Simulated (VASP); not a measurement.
# Sb2Te3O2 (R-3m) in VASP: single point with PBE

Aim: the single point of Sb2Te3O2 with PBE.

Everything below comes from runs of VASP 6.6.1. Logs are shortened: lines on timing, memory, paths and dates and some standing lists are left out, and cuts for length are marked.

## Step 1: The cell of the first run

Symmetry: R-3m, No. 166, trigonal system. The conventional cell has a = 6.879 Å, b = 6.879 Å, c = 14.138 Å, α = 90.00°, β = 90.00°, γ = 120.00°. Sb (site symmetry -3m) has 6 Te at 3.44 Å and 8 O at 3.81 to 4.07 Å and 6 Sb at 4.62 Å within 4.7 Å. Sb (site symmetry -3m) has 6 Te at 3.08 Å and 8 O at 3.25 to 4.23 Å within 4.3 Å. Within 2.9 Å of Te (site symmetry 2/m) lie 2 O at 2.18 Å. Within 2.9 Å of O (site symmetry 3m) lie 3 Te at 2.18 Å.

The cell was generated, and may not be a known phase.

## Step 2: Single point, PBE

File INCAR:

```
SYSTEM = Sb2Te3O2
PREC     = Accurate       ! precision mode
ENCUT    = 600            ! plane-wave cutoff, eV
EDIFF    = 1E-6           ! SCF threshold, eV
ISMEAR   = 0              ! smearing method
SIGMA    = 0.15           ! smearing width, eV
LREAL    = .FALSE.        ! projectors in reciprocal space
LASPH    = .TRUE.         ! aspherical terms in the spheres
NELM     = 120            ! most SCF steps
ALGO     = Normal         ! electronic algorithm
ISIF     = 2              ! what is computed and relaxed
LWAVE    = .FALSE.        ! write WAVECAR
LCHARG   = .FALSE.        ! write CHGCAR
GGA      = PE             ! functional
NBANDS   = 29             ! bands
GGA_COMPAT= .FALSE.
```

File KPOINTS:

```
Automatic mesh
0
G
  3 3 3
  0 0 0
```

File POSCAR:

```
Sb2Te3O2
1.0
    3.4392656024      1.9856609213      4.7127987633
   -3.4392656024      1.9856609213      4.7127987633
    0.0000000000     -3.9713218427      4.7127987633
Sb Te O
2 3 2
Direct
    0.5000000000      0.5000000000      0.5000000000
    0.0000000000      0.0000000000      0.0000000000
    0.0000000000      0.0000000000      0.5000000000
    0.5000000000      0.0000000000      0.0000000000
    0.0000000000      0.5000000000      0.0000000000
    0.2302025593      0.2302025593      0.2302025593
    0.7697974407      0.7697974407      0.7697974407
```

Potentials or basis: VASP PAW PBE potentials, release 64 (Sb, Te, O).

On the command line:

```bash
> cat potpaw_PBE.64/Sb/POTCAR potpaw_PBE.64/Te/POTCAR potpaw_PBE.64/O/POTCAR > POTCAR
> mpirun -np 1 vasp_std > vasp.out
```

OUTCAR:

```text
SYSTEM = Sb2Te3O2
   PREC = Accurate
   ENCUT = 600
   EDIFF = 1E-6
   ISMEAR = 0
   LREAL = .FALSE.
   LASPH = .TRUE.
   NELM = 120
   ISIF = 2
   GGA = PE

 ion  position               nearest neighbor table
   1  0.500  0.500  0.500-   4 3.44   5 3.44   4 3.44   5 3.44   3 3.44   3 3.44
   2  0.000  0.000  0.000-   4 3.08   5 3.08   5 3.08   4 3.08   3 3.08   3 3.08
   3  0.000  0.000  0.500-   6 2.18   7 2.18   2 3.08   2 3.08   4 3.44   5 3.44   5 3.44   4 3.44
                             1 3.44   1 3.44
   4  0.500  0.000  0.000-   6 2.18   7 2.18   2 3.08   2 3.08   3 3.44   1 3.44   1 3.44   3 3.44
                             5 3.44   5 3.44
   5  0.000  0.500  0.000-   6 2.18   7 2.18   2 3.08   2 3.08   3 3.44   1 3.44   3 3.44   1 3.44
                             4 3.44   4 3.44
   6  0.230  0.230  0.230-   3 2.18   4 2.18   5 2.18
   7  0.770  0.770  0.770-   3 2.18   4 2.18   5 2.18

  LATTYP: Found a trigonal (rhomboedric) cell.
 ALAT       =     6.1629432386
 COS(alpha) =     0.3771476716

  Lattice vectors:

 A1 = (   3.4392656024,   1.9856609213,   4.7127987633)
 A2 = (  -3.4392656024,   1.9856609213,   4.7127987633)
 A3 = (   0.0000000000,  -3.9713218427,   4.7127987633)

Analysis of symmetry for initial positions (statically):
=====================================================================
 Subroutine PRICEL returns:
 Original cell was already a primitive cell.

 Routine SETGRP: Setting up the symmetry group for a
 trigonal (rhombohedral) supercell.

 Subroutine GETGRP returns: Found 12 space group operations
 (whereof 12 operations were pure point group operations)
 out of a pool of 12 trial point group operations.

The static configuration has the point symmetry D_3d.

Analysis of symmetry for dynamics (positions and initial velocities):
=====================================================================
 Subroutine PRICEL returns:
 Original cell was already a primitive cell.

 Routine SETGRP: Setting up the symmetry group for a
 trigonal (rhombohedral) supercell.

 Subroutine GETGRP returns: Found 12 space group operations
 (whereof 12 operations were pure point group operations)
 out of a pool of 12 trial point group operations.

The dynamic configuration has the point symmetry D_3d.

 Subroutine INISYM returns: Found 12 space group operations
 (whereof 12 operations are pure point group operations),
 and found     1 'primitive' translations

----------------------------------------------------------------------------------------

                                     Primitive cell

  volume of cell :     193.1083

  direct lattice vectors                    reciprocal lattice vectors
     3.439265602  1.985660921  4.712798763     0.145379874  0.083935109  0.070729380
    -3.439265602  1.985660921  4.712798763    -0.145379874  0.083935109  0.070729380
     0.000000000 -3.971321843  4.712798763     0.000000000 -0.167870219  0.070729380

  length of vectors
     6.162943239  6.162943239  6.162943239     0.182162168  0.182162168  0.182162168

  position of ions in fractional coordinates (direct lattice)
     0.500000000  0.500000000  0.500000000
     0.000000000  0.000000000  0.000000000
     1.000000000  1.000000000  0.500000000
     0.500000000  0.000000000  0.000000000
     0.000000000  0.500000000  0.000000000
     0.230202559  0.230202559  0.230202559
     0.769797441  0.769797441  0.769797441

  ion indices of the primitive-cell ions
   primitive index   ion index
                 1           1
                 2           2
                 3           3
                 4           4
                 5           5
                 6           6
                 7           7

----------------------------------------------------------------------------------------

 KPOINTS: Automatic mesh

Automatic generation of k-mesh.
 Grid dimensions read from file:
 generate k-points for:    3    3    3

 Generating k-lattice:

  Cartesian coordinates                     Fractional coordinates (reciprocal lattice)
     0.048459958  0.027978370  0.023576460     0.333333333 -0.000000000  0.000000000
    -0.048459958  0.027978370  0.023576460    -0.000000000  0.333333333  0.000000000
     0.000000000 -0.055956740  0.023576460     0.000000000  0.000000000  0.333333333

  Length of vectors
     0.060720723  0.060720723  0.060720723

  Shift w.r.t. Gamma in fractional coordinates (k-lattice)
     0.000000000  0.000000000  0.000000000

 Subroutine IBZKPT returns following result:
 ===========================================

 Found      6 irreducible k-points:

 Following reciprocal coordinates:
            Coordinates               Weight
  0.000000  0.000000  0.000000      1.000000
  0.333333 -0.000000  0.000000      6.000000
  0.333333  0.333333  0.000000      6.000000
 -0.333333  0.333333  0.000000      6.000000
  0.333333  0.333333  0.333333      2.000000
 -0.333333  0.333333  0.333333      6.000000
   k-points           NKPTS =      6   k-points in BZ     NKDIM =      6   number of bands    NBANDS=     29
   number of dos      NEDOS =    301   number of ions     NIONS =      7
   total plane-waves  NPLWV = 125000
   dimension x,y,z NGX =    50 NGY =   50 NGZ =   50
   dimension x,y,z NGXF=   100 NGYF=  100 NGZF=  100
   ions per type =               2   3   2
   NGX,Y,Z   is equivalent  to a cutoff of  13.49, 13.49, 13.49 a.u.
   NGXF,Y,Z  is equivalent  to a cutoff of  26.98, 26.98, 26.98 a.u.
 SYSTEM =  Sb2Te3O2
   PREC   = accura    normal or accurate (medium, high low for compatibility)
   ISTART =      0    job   : 0-new  1-cont  2-samecut
   ICHARG =      2    charge: 1-file 2-atom 10-const
   ISPIN  =      1    spin polarized calculation?
   LNONCOLLINEAR =      F non collinear calculations
   LSORBIT =      F    spin-orbit coupling
   LASPH  =      T    aspherical Exc in radial PAW
   ENCUT  =  600.0 eV  44.10 Ry    6.64 a.u.  12.31 12.31 12.31*2*pi/ulx,y,z
   NELM   =    120;   NELMIN=  2; NELMDL= -5     # of ELM steps
   EDIFF  = 0.1E-05   stopping-criterion for ELM
   LREAL  =      F    real-space projection
   EDIFFG = 0.1E-04   stopping-criterion for IOM
   NSW    =      0    number of steps for IOM
   IBRION =     -1    ionic relax: 0-MD 1-quasi-New 2-CG
   NFREE  =      0    steps in history (QN), initial steepest desc. (CG)
   ISIF   =      2    stress and relaxation
   ISYM   =      2    0-nonsym 1-usesym 2-fastsym
   POTIM  = 0.5000    time-step for ionic-motion
   TEBEG  =    0.0;   TEEND  =   0.0 temperature during run
   PSTRESS=    0.0 pullay stress
   NELECT =      40.0000    total number of electrons
   NUPDOWN=      -1.0000    fix difference up-down
   EMIN   =  10.00;   EMAX   =-10.00  energy-range for DOS
   EFERMI =   0.00;   METHOD = LEGACY
   ISMEAR =     0;   SIGMA  =   0.15  broadening in eV -4-tet -1-fermi 0-gaus
   EFERMI_NEDOS =   21; number of points for ismear=-14 and -15
   IALGO  =     38    algorithm
   IMIX   =      4    mixing-type and parameters
     AMIX     =   0.40;   BMIX     =  1.00
     AMIX_MAG =   1.60;   BMIX_MAG =  1.00
  volume/ion in A,a.u.               =      27.59       186.17
  Fermi-wavevector in a.u.,A,eV,Ry     =   0.968637  1.830459 12.765777  0.938258
  Thomas-Fermi vector in A             =   2.098623
   LORBIT       =      0    0 simple, 1 ext, 2 COOP (PROOUT), +10 PAW based schemes
   GGA     = PE    functional components
   LHFCALC =     F    Hartree Fock is set to
   AEXX    =    0.0000 exact exchange contribution
   IVDW    =     0    specifies the selected vdW correction
   LEPSILON=     F    determine dielectric tensor
   LRPA    =     F    only Hartree local field effects (RPA)
 non-spin polarized calculation
 Gauss-broadening in eV      SIGMA  =   0.15
  energy-cutoff  :      600.00
  volume of cell :      193.11
 maximum number of plane-waves:      6459
 NGX is ok and might be reduce to    50

 number of electron      40.0000004 magnetization

 Free energy of the ion-electron system (eV)
  ---------------------------------------------------
  ext. energy  EPLUGINS =         0.00000000
  ---------------------------------------------------
  free energy    TOTEN  =       -27.99915525 eV

  energy without entropy =      -27.97450696  energy(sigma->0) =      -27.98683110

 E-fermi :   5.4701     XC(G=0):  -8.8651

 val. band max:        5.4598710375   @ k =   0.0000   0.0000   0.0000
 cond. band min:       5.5769337004   @ k =  -0.3333   0.3333   0.0000
 fundamental gap:      0.1170626629
 Fermi energy:         5.4701190117

 k-point     1 :       0.0000    0.0000    0.0000
  band No.  band energies     occupation
      1     -14.1872      2.00000
      2     -13.8780      2.00000
      3      -6.7043      2.00000
      4      -6.3715      2.00000
      5      -6.3715      2.00000
      6      -3.3182      2.00000
[... 21 lines left out ...]
     28       9.7668      0.00000
     29       9.7681      0.00000

 k-point     2 :       0.3333   -0.0000    0.0000
  band No.  band energies     occupation
      1     -14.1208      2.00000
      2     -13.9430      2.00000
      3      -6.6992      2.00000
      4      -6.4097      2.00000
      5      -6.3891      2.00000
      6      -3.5580      2.00000
[... 21 lines left out ...]
     28       9.6806      0.00000
     29       9.9409      0.00000

 k-point     3 :       0.3333    0.3333    0.0000
  band No.  band energies     occupation
      1     -14.1168      2.00000
      2     -13.9428      2.00000
      3      -6.7058      2.00000
      4      -6.5002      2.00000
      5      -6.1834      2.00000
      6      -4.1151      2.00000
[... 21 lines left out ...]
     28       9.2873      0.00000
     29      10.1830      0.00000

 k-point     4 :      -0.3333    0.3333    0.0000
  band No.  band energies     occupation
      1     -14.0326      2.00000
      2     -14.0281      2.00000
      3      -6.7129      2.00000
      4      -6.5671      2.00000
      5      -6.1710      2.00000
      6      -3.9054      2.00000
[... 21 lines left out ...]
     28       9.5001      0.00000
     29      10.2892      0.00000

 k-point     5 :       0.3333    0.3333    0.3333
  band No.  band energies     occupation
      1     -14.1735      2.00000
      2     -13.8804      2.00000
      3      -6.4472      2.00000
      4      -6.4472      2.00000
      5      -6.2962      2.00000
      6      -4.6664      2.00000
[... 21 lines left out ...]
     28       9.7451      0.00000
     29      10.2493      0.00000

 k-point     6 :      -0.3333    0.3333    0.3333
  band No.  band energies     occupation
      1     -14.1102      2.00000
      2     -13.9456      2.00000
      3      -6.6689      2.00000
      4      -6.4919      2.00000
      5      -6.1147      2.00000
      6      -4.5392      2.00000
[... 21 lines left out ...]
     28       9.6819      0.00000
     29      11.1417      0.00000

------------------------ aborting loop because EDIFF is reached ----------------------------------------

  FORCE on cell =-STRESS in cart. coord.  units (eV):
  Direction    XX          YY          ZZ          XY          YZ          ZX
  --------------------------------------------------------------------------------------
  -------------------------------------------------------------------------------------
  Total        0.3956512      0.3956512     -0.0719212      0.0000000      0.0000000      0.0000000
  in kB        3.2826314      3.2826314     -0.5967144      0.0000000      0.0000000      0.0000000
  external PRESSURE =       1.9895161 kB  Pullay stress =       0.0000000 kB

 VOLUME and BASIS-vectors are now :
 -----------------------------------------------------------------------------
  energy-cutoff  :      600.00
  volume of cell :      193.11
      direct lattice vectors                 reciprocal lattice vectors
     3.439265602  1.985660921  4.712798763     0.145379874  0.083935109  0.070729380
    -3.439265602  1.985660921  4.712798763    -0.145379874  0.083935109  0.070729380
     0.000000000 -3.971321843  4.712798763     0.000000000 -0.167870219  0.070729380

 POSITION                                       TOTAL-FORCE (eV/Angst)
 -----------------------------------------------------------------------------------
      0.00000     -0.00000      7.06920         0.000000      0.000000     -0.000000
      0.00000      0.00000      0.00000         0.000000      0.000000     -0.000000
      0.00000     -1.98566      2.35640        -0.000000      0.000000     -0.000000
      1.71963      0.99283      2.35640         0.000000      0.000000     -0.000000
     -1.71963      0.99283      2.35640         0.000000      0.000000     -0.000000
      0.00000     -0.00000      3.25470         0.000000      0.000000     -0.002406
      0.00000     -0.00000     10.88370         0.000000     -0.000000      0.002406
 -----------------------------------------------------------------------------------
    total drift:                               -0.000000     -0.000000      0.000000

  FREE ENERGIE OF THE ION-ELECTRON SYSTEM (eV)
  ---------------------------------------------------
  free  energy   TOTEN  =       -27.9991552490 eV

  energy  without entropy=      -27.9745069604  energy(sigma->0) =      -27.98683110
```

It took 41 s on 1 thread of Intel Xeon 8481C, shared host; peak memory 0.36 GiB.

What came out:

```yaml
Free_energy: -27.9992 eV
Pressure: 0.2 GPa
Band_gap_on_the_k_mesh: 0.12 eV (least direct gap 0.34 eV)
```

Forces in eV/Å, atoms in the order of the input:
```
Sb   0.000  0.000  0.000
Sb   0.000  0.000  0.000
Te   0.000  0.000  0.000
Te   0.000  0.000  0.000
Te   0.000  0.000  0.000
O    0.000  0.000 -0.002
O    0.000  0.000  0.002
```

Caveat: semilocal functionals underestimate gaps, and a narrow one can read as zero; spin-orbit coupling is left out, which moves the levels of the heavy elements.
